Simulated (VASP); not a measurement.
Co:

```
Co
1.0
     2.47200    0.00000    0.00000
    -1.23600    2.14081    0.00000
     0.00000    0.00000    4.02114
Co
2
Cartesian
  1.2360 0.7136 3.0159
  0.0000 1.4272 1.0053
```

| Property | Result |
| --- | --- |
| Program | VASP 6.6.1 |
| Task | relaxation of cell and atoms |
| Functional | RPBE |
| Dispersion | D3(BJ) |
| Potentials or basis | VASP PAW PBE potentials, release 64 (Co) |
| Cutoff | 600 eV |
| k mesh | 12 × 12 × 7 |
| Occupations | fermi-dirac, width 0.05 eV |
| Spin | collinear spin, ferromagnetic start |
| Starting moments | [2.0, 2.0] μB |

At the start: pressure -21.3 GPa; volume 10.64 Å³/atom.

Question: Where does the relaxation end?

Answer: Over 9 steps the energy falls by 71.2 meV/atom and the volume is 9.67 Å³/atom (-9.1 %); space group P6_3/mmc (No. 194, to 0.1 Å) before and after; moment 3.00 μB per cell.

The path:
| step | energy change (eV) | largest force (eV/Å) | pressure (GPa) | volume (Å³) |
| --- | --- | --- | --- | --- |
| 1 | 0.0000 | 0.0000 | -21.34 | 21.28 |
| 2 | 0.1261 | 0.0000 | 44.14 | 17.21 |
| 3 | -0.1421 | 0.0000 | -1.05 | 19.42 |
| 4 | -0.1424 | 0.0000 | -0.18 | 19.35 |
| 5 | -0.1424 | 0.0000 | 0.35 | 19.32 |
| 6 | -0.1424 | 0.0000 | -0.45 | 19.37 |
| 7 | -0.1425 | 0.0000 | -0.17 | 19.35 |
| 8 | -0.1425 | 0.0000 | 0.11 | 19.33 |
| 9 | -0.1425 | 0.0000 | 0.00 | 19.34 |

Final structure:
```yaml
crystal:
  lattice:
    - [2.39976, 0.00000, 0.00000]
    - [-1.19988, 2.07825, 0.00000]
    - [0.00000, 0.00000, 3.87786]
  atoms:
    - { symbol: Co, position: [0.66667, 0.33333, 0.75000] }
    - { symbol: Co, position: [0.33333, 0.66667, 0.25000] }
```

Caveat: the dispersion term is far too large for a dense solid, which distorts pressure and volume; the PAW data sets were made with another functional, which shifts forces and pressure a little.

The RPBE+D3(BJ) cell relaxation behind this (2 atoms in its input) took 1.7 min on one MPI rank of Intel Xeon 6975P-C (Granite Rapids). Command: `mpirun -np 1 vasp_std > vasp.out`. The host was shared with other jobs, which can slow a run.
